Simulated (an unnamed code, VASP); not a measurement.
Two plane-wave programs on LiSn2

```xyz
3
Lattice="5.1420 0.0000 0.0000 -2.5710 4.4531 0.0000 0.0000 0.0000 5.1968" Properties=species:S:1:pos:R:3 pbc="T T T"
Li    0.0000    0.0000    3.0929
Sn    0.0000    2.9688    0.8620
Sn    2.5710    1.4844    0.8620
```

Alike in both runs: task relaxation of cell and atoms; functional PBE; k mesh 6 × 6 × 4; occupations gaussian, width 0.1 eV; no spin polarisation.

|  | VASP | unnamed code |
| --- | --- | --- |
| version | VASP 6.6.1 | unnamed code |
| potentials or method | VASP PAW PBE potentials, release 64 (Li_sv, Sn_d) | scalar-relativistic, plane waves, PAW |
| plane-wave cutoff (eV) | 600 | 420 |
| valence electrons in the cell | 31 | 31 |

```tsv
	VASP	unnamed code	unnamed code less VASP
gap on the k mesh at the Fermi level, each at its own relaxed structure (eV)	none	none	-
relaxed volume (Å³/atom)	26.00	25.97	-0.037
relaxed length of the cell vector where the two differ most in proportion (Å)	5.088	5.083	-0.0056
```

A gap of «none» marks a metal or a gap that the smearing closes.

Noted on VASP's run: the cutoff is under 1.25 times that of the potentials, so the pressure is a little rough; the volume moved by over 15 %.

Cost of the runs:

|  | VASP | unnamed code |
| --- | --- | --- |
| wall time | not given | 17 s |
| run on | 1 core | 1 thread |
| processor | Intel Xeon 6975P-C (Granite Rapids) | AMD EPYC 9R45 (Zen 5) |
| launch command | `mpirun -np 1 vasp_std > vasp.out` | `dft run input.yaml --threads 1 --pin off --max-ram 2560MiB --backend cpu --events-out ev --progress --plain --runs-dir out` |

Each run was timed once on a host shared with other jobs, which can slow it. The unnamed code's time covers its whole relaxation, of 11 steps. The unnamed code was a development build. These times show the scale of the cost.
